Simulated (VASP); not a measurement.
The system is Ga2B3.

```xyz
5
Lattice="1.5106 0.8721 7.0023 -1.5106 0.8721 7.0023 0.0000 -1.7443 7.0023" Properties=species:S:1:pos:R:3 pbc="T T T"
Ga    0.0000    0.0000    8.4027
Ga    0.0000    0.0000   12.6041
B     0.0000    0.0000    0.0000
B     0.0000    0.0000    4.4009
B     0.0000    0.0000   16.6058
```

| Item | Value |
| --- | --- |
| Program | VASP 6.6.1 |
| Task | relaxation of cell and atoms |
| Functional | PBE |
| Potentials or basis | VASP PAW PBE potentials, release 64 (Ga_d, B) |
| Cutoff | 500 eV |
| k mesh | 6 × 6 × 6 |
| Occupations | gaussian, width 0.1 eV |
| Spin | no spin polarisation |

At the start: pressure 9.8 GPa; volume 11.07 Å³/atom.

Q: How do energy, volume and symmetry change on relaxing?

A: Over 15 steps the energy falls by 848.2 meV/atom and the volume is 10.66 Å³/atom (-3.7 %); space group R-3m (No. 166, to 0.1 Å) before and after.

The path:
```
step  energy change (eV)  largest force (eV/Å)  pressure (GPa)  volume (Å³)
   1              0.0000                3.2633            9.77        55.35
   2             -0.9240                2.4687           -8.35        60.92
   3             -1.1229                2.3345          -14.25        64.03
   4             -2.0016                2.5543          -13.37        61.45
   5             -3.8554                1.4250            0.39        54.00
   6             -3.8393                1.3970            6.86        51.82
   7             -3.8973                1.3761            3.49        52.94
   8             -4.0341                0.8467            0.28        53.64
   9             -4.0415                0.7189           -0.57        53.85
  10             -4.1512                0.5508           -0.78        53.63
  11             -4.2317                0.2311            0.62        52.90
  12             -4.2367                0.1691            0.28        53.03
  13             -4.2368                0.1752            0.25        53.05
  14             -4.2406                0.0529           -0.25        53.22
  15             -4.2409                0.0256           -0.44        53.29
```

Final structure:
```
Ga B
1.0
     1.52743    0.88186    6.59365
    -1.52743    0.88186    6.59365
     0.00000   -1.76372    6.59365
Ga B
2 3
Cartesian
  0.0000 0.0000 8.0515
  0.0000 0.0000 11.7295
  0.0000 0.0000 0.0000
  0.0000 0.0000 3.3497
  0.0000 0.0000 16.4312
```

Caveat: the k points lie up to 0.40 Å⁻¹ apart in the final cell, too coarse for converged energies and pressures of a metal; an odd number of electrons without spin polarisation forces a metal; a magnetic or distorted state may lie lower.

Run time: the PBE cell relaxation behind this (5 atoms in its input) took 38 min of wall time on one MPI rank of Intel Xeon 8259CL. Launch command: `mpirun -np 1 vasp_std > vasp.out`. The host was shared, so the time is rough.
